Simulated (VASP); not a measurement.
Write the native input for VASP 6.6.1 that does the following.

| Property | Result |
| --- | --- |
| Task | single point |
| Functional | r2SCAN |
| Potentials or basis | VASP PAW PBE potentials, release 64 (Yb, Pd, O) |
| Cutoff | 520 eV |
| k mesh | 5 × 5 × 5 |
| Occupations | methfessel-paxton, width 0.0391 eV |
| Spin | collinear spin, ferromagnetic start |
| Starting moments | [0.9, 0.9, 0.0, 0.0, 0.0, 0.0, 0.0] μB |
| Dipole correction | no |
| Further INCAR settings | ALGO = Normal; EDIFF = 1e-06; NBANDS = 54 |

The system is Yb2PdO4.

```
Yb Pd O
1.0
     0.00000    3.83843    0.00000
     3.83843    0.00000    0.00000
     1.91921    1.91921   -5.97299
Yb Pd O
2 1 4
Direct
  0.35100 0.35100 0.29800
  0.64900 0.64900 0.70200
  0.00000 0.00000 0.00000
  0.50000 0.00000 0.00000
  0.00000 0.50000 0.00000
  0.75000 0.25000 0.50000
  0.25000 0.75000 0.50000
```

These files were run (other wordings do the same):

POSCAR

```
Yb2PdO4
1.0
    0.0000000000      3.8384275400      0.0000000000
    3.8384275400      0.0000000000      0.0000000000
    1.9192142700      1.9192142700     -5.9729909000
Yb Pd O
2 1 4
Direct
    0.3510000000      0.3510000000      0.2980000000
    0.6490000000      0.6490000000      0.7020000000
    0.0000000000      0.0000000000      0.0000000000
    0.5000000000      0.0000000000      0.0000000000
    0.0000000000      0.5000000000      0.0000000000
    0.7500000000      0.2500000000      0.5000000000
    0.2500000000      0.7500000000      0.5000000000
```

INCAR.step1

```
SYSTEM = Yb2PdO4
ALGO = Normal ; EDIFF = 1E-4
ENCUT = 520 ; GGA = PE
ISMEAR = 1 ; ISPIN = 2
LASPH = .True. ; LCHARG = .False.
LMAXMIX = 6 ; LREAL = .False.
LWAVE = .True. ; MAGMOM = 0.9 0.9 0 0 0 0 0
NBANDS = 54 ; NELM = 150
PREC = Accurate ; SIGMA = 0.0391
```

INCAR.step2

```
SYSTEM = Yb2PdO4
ALGO = Normal ; EDIFF = 1E-6
ENCUT = 520 ; ISIF = 2
ISMEAR = 1 ; ISPIN = 2
ISTART = 1 ; LASPH = .True.
LCHARG = .True. ; LELF = .True.
LMAXMIX = 6 ; LMIXTAU = .True.
LORBIT = 11 ; LREAL = .False.
LVHAR = .True. ; LWAVE = .False.
MAGMOM = 0.9 0.9 0 0 0 0 0 ; METAGGA = R2SCAN
NBANDS = 54 ; NELM = 150
PREC = Accurate ; SIGMA = 0.0391
```

KPOINTS

```
k-points
0
Gamma
  5 5 5
  0 0 0
```

Potentials or basis: VASP PAW PBE potentials, release 64 (Yb, Pd, O).

Launch:

```bash
$ cat potpaw_PBE.64/Yb/POTCAR potpaw_PBE.64/Pd/POTCAR potpaw_PBE.64/O/POTCAR > POTCAR
$ cp INCAR.step1 INCAR
$ mpirun -np 1 vasp_std > vasp.out
$ cp INCAR.step2 INCAR
$ mpirun -np 1 vasp_std > vasp.out
```

It gave:

```
Pressure                                              : 1.7 GPa
Largest force                                         : 1.425 eV/Å
Net moment                                            : 2.08 μB per cell
Site moments                                          : Yb +0.82; Pd +0.09; O +0.06, +0.08 (each value once) μB
Valence electrons inside the program's atomic spheres : Yb 21.78; Pd 9.89; O 5.07
```

Caveat: the stress differs along the axes, from -9 to 7 GPa; the PAW data sets were made with another functional, which shifts forces and pressure a little.

Wall time 34 min on 1 thread of Intel(R) Xeon(R) 6975P-C (Granite Rapids), on a shared host, peak memory 0.37 GiB.
